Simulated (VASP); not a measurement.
# ZrOs (P4/mmm) in VASP: notebook

Runs on ZrOs. Level: LDA. Tasks: electric field gradients.

All numbers are computed with VASP 6.6.1; they aren't measurements. Logs are shortened: lines on timing, memory, paths and dates and some standing lists are left out, and cuts for length are marked.

### Step 1. The cell of the first run

Symmetry: P4/mmm, No. 123, tetragonal system. The conventional cell has a = 3.263 Å, b = 3.263 Å, c = 3.328 Å, α = 90.00°, β = 90.00°, γ = 90.00°. Zr (site symmetry 4/mmm) has 8 Os at 2.84 Å and 6 Zr at 3.26 to 3.33 Å within 3.7 Å. Os (site symmetry 4/mmm) has 8 Zr at 2.84 Å and 6 Os at 3.26 to 3.33 Å within 3.7 Å.

### Step 2. Electric field gradients, LDA (zz strain of +2 %)

Contents of INCAR:

```
PREC     = Accurate       # precision mode
ENCUT    = 520            # plane-wave cutoff, eV
EDIFF    = 1E-8           # SCF threshold, eV
ISMEAR   = -1             # smearing method
SIGMA    = 0.03           # smearing width, eV
LREAL    = False          # projectors in reciprocal space
LASPH    = True           # aspherical terms in the spheres
NELM     = 80             # most SCF steps
ALGO     = Normal         # electronic algorithm
ISIF     = 2              # what is computed and relaxed
LWAVE    = False          # write WAVECAR
LCHARG   = False          # write CHGCAR
GGA      = CA             # functional
LEFG     = True         
NBANDS   = 17             # bands
```

Contents of KPOINTS:

```
Automatic mesh
0
Gamma
  13 13 13
```

Contents of POSCAR:

```
ZrOs
1.0
    3.2630000000      0.0000000000      0.0000000000
    0.0000000000      3.2630000000      0.0000000000
    0.0000000000      0.0000000000      3.3282600000
Zr Os
1 1
Direct
    0.5000000000      0.5000000000      0.5000000000
    0.0000000000      0.0000000000      0.0000000000
```

Potentials or basis: VASP PAW LDA potentials, release 64 (Zr_sv, Os).

Run with:

```console
$ cat potpaw_LDA.64/Zr_sv/POTCAR potpaw_LDA.64/Os/POTCAR > POTCAR
$ mpirun -np 1 vasp_std > vasp.out
```

OUTCAR:

```text
PREC = Accurate
   ENCUT = 520
   EDIFF = 1E-8
   ISMEAR = -1
   LREAL = False
   LASPH = True
   NELM = 80
   ISIF = 2
   GGA = CA

 ion  position               nearest neighbor table
   1  0.500  0.500  0.500-   2 2.84   2 2.84   2 2.84   2 2.84   2 2.84   2 2.84   2 2.84   2 2.84

   2  0.000  0.000  0.000-   1 2.84   1 2.84   1 2.84   1 2.84   1 2.84   1 2.84   1 2.84   1 2.84

  LATTYP: Found a simple tetragonal cell.
 ALAT       =     3.2630000000
 C/A-ratio  =     1.0200000000

  Lattice vectors:

 A1 = (   3.2630000000,   0.0000000000,   0.0000000000)
 A2 = (   0.0000000000,   3.2630000000,   0.0000000000)
 A3 = (   0.0000000000,   0.0000000000,   3.3282600000)

Analysis of symmetry for initial positions (statically):
=====================================================================
 Subroutine PRICEL returns:
 Original cell was already a primitive cell.

 Routine SETGRP: Setting up the symmetry group for a
 simple tetragonal supercell.

 Subroutine GETGRP returns: Found 16 space group operations
 (whereof 16 operations were pure point group operations)
 out of a pool of 16 trial point group operations.

The static configuration has the point symmetry D_4h.

Analysis of symmetry for dynamics (positions and initial velocities):
=====================================================================
 Subroutine PRICEL returns:
 Original cell was already a primitive cell.

 Routine SETGRP: Setting up the symmetry group for a
 simple tetragonal supercell.

 Subroutine GETGRP returns: Found 16 space group operations
 (whereof 16 operations were pure point group operations)
 out of a pool of 16 trial point group operations.

The dynamic configuration has the point symmetry D_4h.

 Subroutine INISYM returns: Found 16 space group operations
 (whereof 16 operations are pure point group operations),
 and found     1 'primitive' translations

----------------------------------------------------------------------------------------

                                     Primitive cell

  volume of cell :      35.4365

  direct lattice vectors                    reciprocal lattice vectors
     3.263000000  0.000000000  0.000000000     0.306466442  0.000000000  0.000000000
[... 122 lines left out ...]

 number of electron      19.9999999 magnetization

 Free energy of the ion-electron system (eV)
  ---------------------------------------------------
  ext. energy  EPLUGINS =         0.00000000
  ---------------------------------------------------
  free energy    TOTEN  =       -23.00189157 eV

  energy without entropy =      -22.99996833  energy(sigma->0) =      -23.00092995

 E-fermi :   9.4164     XC(G=0): -12.7268

 val. band max:        9.4090976907   @ k =   0.3846   0.0769   0.0769
 cond. band min:       9.4272554987   @ k =   0.4615   0.0000   0.4615
 fundamental gap:      0.0181578080
 Fermi energy:         9.4163876556

 k-point     1 :       0.0000    0.0000    0.0000
  band No.  band energies     occupation
      1     -39.1144      2.00000
      2     -17.1413      2.00000
      3     -17.1132      2.00000
      4     -17.1132      2.00000
      5       1.5888      2.00000
      6       4.3609      2.00000
[... 457 lines left out ...]
      4     -17.0865      2.00000
      5       4.1490      2.00000
      6       5.0948      2.00000
[... 9 lines left out ...]
     16      15.2409      0.00000
     17      19.7298      0.00000

 [... further k-points ...]

------------------------ aborting loop because EDIFF is reached ----------------------------------------

  FORCE on cell =-STRESS in cart. coord.  units (eV):
  Direction    XX          YY          ZZ          XY          YZ          ZX
  --------------------------------------------------------------------------------------
  -------------------------------------------------------------------------------------
  Total       -2.1930000     -2.1930000     -2.9656134      0.0000000      0.0000000     -0.0000000
  in kB      -99.1511641    -99.1511641   -134.0830031      0.0000000      0.0000000     -0.0000000
  external PRESSURE =    -110.7951104 kB  Pullay stress =       0.0000000 kB

 VOLUME and BASIS-vectors are now :
 -----------------------------------------------------------------------------
  energy-cutoff  :      520.00
  volume of cell :       35.44
      direct lattice vectors                 reciprocal lattice vectors
     3.263000000  0.000000000  0.000000000     0.306466442  0.000000000  0.000000000
     0.000000000  3.263000000  0.000000000     0.000000000  0.306466442  0.000000000
     0.000000000  0.000000000  3.328260000     0.000000000  0.000000000  0.300457296

 POSITION                                       TOTAL-FORCE (eV/Angst)
 -----------------------------------------------------------------------------------
      1.63150      1.63150      1.66413         0.000000      0.000000      0.000000
      0.00000      0.00000      0.00000         0.000000      0.000000      0.000000
 -----------------------------------------------------------------------------------
    total drift:                                0.000000      0.000000     -0.000000

  FREE ENERGIE OF THE ION-ELECTRON SYSTEM (eV)
  ---------------------------------------------------
  free  energy   TOTEN  =       -23.0018915742 eV

  energy  without entropy=      -22.9999683260  energy(sigma->0) =      -23.00092995

 Electric field gradients (V/A^2)
---------------------------------------------------------------------
 ion       V_xx      V_yy      V_zz      V_xy      V_xz      V_yz
---------------------------------------------------------------------
   1       1.885     1.885    -3.771    -0.000    -0.000    -0.000
   2     -19.006   -19.006    38.012     0.000     0.000     0.000
---------------------------------------------------------------------

 Electric field gradients after diagonalization (V/A^2)
 (convention: |V_zz| > |V_xx| > |V_yy|)
----------------------------------------------------------------------
 ion       V_xx      V_yy      V_zz     asymmetry (V_yy - V_xx)/ V_zz
----------------------------------------------------------------------
   1       1.885     1.885    -3.771       0.000
   2     -19.006   -19.006    38.012       0.000
----------------------------------------------------------------------

           NMR quadrupolar parameters

 Cq : quadrupolar parameter    Cq=e*Q*V_zz/h
 eta: asymmetry parameters     (V_yy - V_xx)/ V_zz
 Q  : nuclear electric quadrupole moment in mb (millibarn)
----------------------------------------------------------------------
 ion       Cq(MHz)       eta       Q (mb)
----------------------------------------------------------------------
   1      -0.009       0.000       1.000
   2       0.092       0.000       1.000
----------------------------------------------------------------------
```

Wall time 55 s (1 thread of Intel Xeon Platinum 8488C (Sapphire Rapids), shared host); peak memory 0.23 GiB.

What came out:

```yaml
Free_energy: -23.0019 eV
Pressure: -11.1 GPa
Band_gap_on_the_k_mesh: zero (bands 10 and 11 overlap by 1.14 eV)
Largest_electric_field_gradient_by_atom: Zr -3.8; Os +38.0 V/Å²
```

Stress tensor (GPa, compression positive):
```
 -9.92   0.00   0.00
  0.00  -9.92   0.00
  0.00   0.00 -13.41
```

Levels at points of the mesh, in eV from the Fermi level:
| k point | band 6 | band 7 | band 8 | band 9 | band 10 | band 11 | band 12 | band 13 | band 14 | band 15 |
| --- | --- | --- | --- | --- | --- | --- | --- | --- | --- | --- |
| (0.00, 0.00, 0.00) | -5.06 | -5.02 | -1.60 | -1.60 | -1.42 | 1.92 | 2.20 | 5.04 | 5.08 | 5.08 |

Electric field gradients, principal values (V/Å²):
```csv
atom,least,middle,greatest (by size)
1 Zr,1.885,1.885,-3.771
2 Os,-19.006,-19.006,38.012
```

Caveat: the cell differs from its parent crystal (zz strain of +2 %); the cell stands under tension; without QUAD_EFG the Cq values of the log hold for a quadrupole moment of 1 mb, not for the nuclei; spin-orbit coupling is left out, which moves the levels of the heavy elements.

### Step 3. Electric field gradients, LDA (zz strain of +2 %)

Contents of INCAR:

```
PREC     = Accurate       # precision mode
ENCUT    = 520            # plane-wave cutoff, eV
EDIFF    = 1E-8           # SCF threshold, eV
ISMEAR   = -1             # smearing method
SIGMA    = 0.03           # smearing width, eV
LREAL    = F              # projectors in reciprocal space
LASPH    = T              # aspherical terms in the spheres
NELM     = 100            # most SCF steps
ALGO     = Normal         # electronic algorithm
ISIF     = 2              # what is computed and relaxed
LWAVE    = F              # write WAVECAR
LCHARG   = F              # write CHGCAR
LEFG     = T            
NBANDS   = 17             # bands
```

KPOINTS is that of step 2.

POSCAR is that of step 2.

Potentials or basis: VASP PAW LDA potentials, release 64 (Zr_sv, Os).

Run with:

```console
$ cat potpaw_LDA.64/Zr_sv/POTCAR potpaw_LDA.64/Os/POTCAR > POTCAR
$ mpirun -np 1 vasp_std > vasp.out
```

OUTCAR:

```text
PREC = Accurate
   ENCUT = 520
   EDIFF = 1E-8
   ISMEAR = -1
   LREAL = F
   LASPH = T
   NELM = 100
   ISIF = 2

 ion  position               nearest neighbor table
   1  0.500  0.500  0.500-   2 2.84   2 2.84   2 2.84   2 2.84   2 2.84   2 2.84   2 2.84   2 2.84

   2  0.000  0.000  0.000-   1 2.84   1 2.84   1 2.84   1 2.84   1 2.84   1 2.84   1 2.84   1 2.84

  LATTYP: Found a simple tetragonal cell.
 ALAT       =     3.2630000000
 C/A-ratio  =     1.0200000000

  Lattice vectors:

 A1 = (   3.2630000000,   0.0000000000,   0.0000000000)
 A2 = (   0.0000000000,   3.2630000000,   0.0000000000)
 A3 = (   0.0000000000,   0.0000000000,   3.3282600000)

Analysis of symmetry for initial positions (statically):
=====================================================================
 Subroutine PRICEL returns:
 Original cell was already a primitive cell.

 Routine SETGRP: Setting up the symmetry group for a
 simple tetragonal supercell.

 Subroutine GETGRP returns: Found 16 space group operations
 (whereof 16 operations were pure point group operations)
 out of a pool of 16 trial point group operations.

The static configuration has the point symmetry D_4h.

Analysis of symmetry for dynamics (positions and initial velocities):
=====================================================================
 Subroutine PRICEL returns:
 Original cell was already a primitive cell.

 Routine SETGRP: Setting up the symmetry group for a
 simple tetragonal supercell.

 Subroutine GETGRP returns: Found 16 space group operations
 (whereof 16 operations were pure point group operations)
 out of a pool of 16 trial point group operations.

The dynamic configuration has the point symmetry D_4h.

 Subroutine INISYM returns: Found 16 space group operations
 (whereof 16 operations are pure point group operations),
 and found     1 'primitive' translations

----------------------------------------------------------------------------------------

                                     Primitive cell

  volume of cell :      35.4365

  direct lattice vectors                    reciprocal lattice vectors
     3.263000000  0.000000000  0.000000000     0.306466442  0.000000000  0.000000000
     0.000000000  3.263000000  0.000000000     0.000000000  0.306466442  0.000000000
     0.000000000  0.000000000  3.328260000     0.000000000  0.000000000  0.300457296

  length of vectors
     3.263000000  3.263000000  3.328260000     0.306466442  0.306466442  0.300457296

  position of ions in fractional coordinates (direct lattice)
     0.500000000  0.500000000  0.500000000
     0.000000000  0.000000000  0.000000000

  ion indices of the primitive-cell ions
   primitive index   ion index
                 1           1
                 2           2

----------------------------------------------------------------------------------------

 KPOINTS: Automatic mesh

Automatic generation of k-mesh.
 Grid dimensions read from file:
 generate k-points for:   13   13   13

 Generating k-lattice:

[... 63 lines left out ...]
   EDIFFG = 0.1E-06   stopping-criterion for IOM
   NSW    =      0    number of steps for IOM
   IBRION =     -1    ionic relax: 0-MD 1-quasi-New 2-CG
   NFREE  =      0    steps in history (QN), initial steepest desc. (CG)
   ISIF   =      2    stress and relaxation
   ISYM   =      2    0-nonsym 1-usesym 2-fastsym
   POTIM  = 0.5000    time-step for ionic-motion
   TEBEG  =    0.0;   TEEND  =   0.0 temperature during run
   PSTRESS=    0.0 pullay stress
   NELECT =      20.0000    total number of electrons
   NUPDOWN=      -1.0000    fix difference up-down
   EMIN   =  10.00;   EMAX   =-10.00  energy-range for DOS
   EFERMI =   0.00;   METHOD = LEGACY
   ISMEAR =    -1;   SIGMA  =   0.03  broadening in eV -4-tet -1-fermi 0-gaus
   EFERMI_NEDOS =   21; number of points for ismear=-14 and -15
   IALGO  =     38    algorithm
   IMIX   =      4    mixing-type and parameters
     AMIX     =   0.40;   BMIX     =  1.00
     AMIX_MAG =   1.60;   BMIX_MAG =  1.00
  volume/ion in A,a.u.               =      17.72       119.57
  Fermi-wavevector in a.u.,A,eV,Ry     =   1.352906  2.556622 24.903495  1.830355
  Thomas-Fermi vector in A             =   2.480206
   LORBIT       =      0    0 simple, 1 ext, 2 COOP (PROOUT), +10 PAW based schemes
   GGA     = CA    functional components
   LHFCALC =     F    Hartree Fock is set to
   AEXX    =    0.0000 exact exchange contribution
   IVDW    =     0    specifies the selected vdW correction
   LEPSILON=     F    determine dielectric tensor
   LRPA    =     F    only Hartree local field effects (RPA)
 non-spin polarized calculation
  energy-cutoff  :      520.00
  volume of cell :       35.44
 maximum number of plane-waves:       968
   NGX = 13   NGY = 13   NGZ = 13

 number of electron      19.9999999 magnetization

 Free energy of the ion-electron system (eV)
  ---------------------------------------------------
  ext. energy  EPLUGINS =         0.00000000
  ---------------------------------------------------
  free energy    TOTEN  =       -23.00189157 eV

  energy without entropy =      -22.99996833  energy(sigma->0) =      -23.00092995

 E-fermi :   9.4164     XC(G=0): -12.7268

 val. band max:        9.4090976907   @ k =   0.3846   0.0769   0.0769
 cond. band min:       9.4272554987   @ k =   0.4615   0.0000   0.4615
 fundamental gap:      0.0181578080
 Fermi energy:         9.4163876556

 k-point     1 :       0.0000    0.0000    0.0000
  band No.  band energies     occupation
      1     -39.1144      2.00000
      2     -17.1413      2.00000
      3     -17.1132      2.00000
      4     -17.1132      2.00000
      5       1.5888      2.00000
      6       4.3609      2.00000
[... 457 lines left out ...]
      4     -17.0865      2.00000
      5       4.1490      2.00000
      6       5.0948      2.00000
[... 9 lines left out ...]
     16      15.2409      0.00000
     17      19.7298      0.00000

 [... further k-points ...]
[... 5 lines left out ...]
  --------------------------------------------------------------------------------------
  -------------------------------------------------------------------------------------
  Total       -2.1930000     -2.1930000     -2.9656134      0.0000000      0.0000000     -0.0000000
  in kB      -99.1511641    -99.1511641   -134.0830031      0.0000000      0.0000000     -0.0000000
  external PRESSURE =    -110.7951104 kB  Pullay stress =       0.0000000 kB

 VOLUME and BASIS-vectors are now :
 -----------------------------------------------------------------------------
  energy-cutoff  :      520.00
  volume of cell :       35.44
      direct lattice vectors                 reciprocal lattice vectors
     3.263000000  0.000000000  0.000000000     0.306466442  0.000000000  0.000000000
     0.000000000  3.263000000  0.000000000     0.000000000  0.306466442  0.000000000
     0.000000000  0.000000000  3.328260000     0.000000000  0.000000000  0.300457296

 POSITION                                       TOTAL-FORCE (eV/Angst)
 -----------------------------------------------------------------------------------
      1.63150      1.63150      1.66413         0.000000      0.000000      0.000000
      0.00000      0.00000      0.00000         0.000000      0.000000      0.000000
 -----------------------------------------------------------------------------------
    total drift:                                0.000000      0.000000     -0.000000

  FREE ENERGIE OF THE ION-ELECTRON SYSTEM (eV)
  ---------------------------------------------------
  free  energy   TOTEN  =       -23.0018915742 eV

  energy  without entropy=      -22.9999683260  energy(sigma->0) =      -23.00092995

 Electric field gradients (V/A^2)
---------------------------------------------------------------------
 ion       V_xx      V_yy      V_zz      V_xy      V_xz      V_yz
---------------------------------------------------------------------
   1       1.885     1.885    -3.771    -0.000    -0.000    -0.000
   2     -19.006   -19.006    38.012     0.000     0.000     0.000
---------------------------------------------------------------------

 Electric field gradients after diagonalization (V/A^2)
 (convention: |V_zz| > |V_xx| > |V_yy|)
----------------------------------------------------------------------
 ion       V_xx      V_yy      V_zz     asymmetry (V_yy - V_xx)/ V_zz
----------------------------------------------------------------------
   1       1.885     1.885    -3.771       0.000
   2     -19.006   -19.006    38.012       0.000
----------------------------------------------------------------------

           NMR quadrupolar parameters

 Cq : quadrupolar parameter    Cq=e*Q*V_zz/h
 eta: asymmetry parameters     (V_yy - V_xx)/ V_zz
 Q  : nuclear electric quadrupole moment in mb (millibarn)
----------------------------------------------------------------------
 ion       Cq(MHz)       eta       Q (mb)
----------------------------------------------------------------------
   1      -0.009       0.000       1.000
   2       0.092       0.000       1.000
----------------------------------------------------------------------
```

Run time: 56 s. Hardware: 1 thread of Intel Xeon Platinum 8488C (Sapphire Rapids), shared host; peak memory 0.23 GiB.

Results:

* Free energy: -23.0019 eV
* Pressure: -11.1 GPa
* Band gap on the k mesh: zero (bands 10 and 11 overlap by 1.14 eV)
* Largest electric field gradient by atom: Zr -3.8; Os +38.0 V/Å²

Stress tensor (GPa, compression positive):
```
 -9.92   0.00   0.00
  0.00  -9.92   0.00
  0.00   0.00 -13.41
```

Electric field gradients, principal values (V/Å²):
```tsv
atom	least	middle	greatest (by size)
1 Zr	1.885	1.885	-3.771
2 Os	-19.006	-19.006	38.012
```

Caveat: the cell differs from its parent crystal (zz strain of +2 %); the cell stands under tension; without QUAD_EFG the Cq values of the log hold for a quadrupole moment of 1 mb, not for the nuclei; spin-orbit coupling is left out, which moves the levels of the heavy elements.
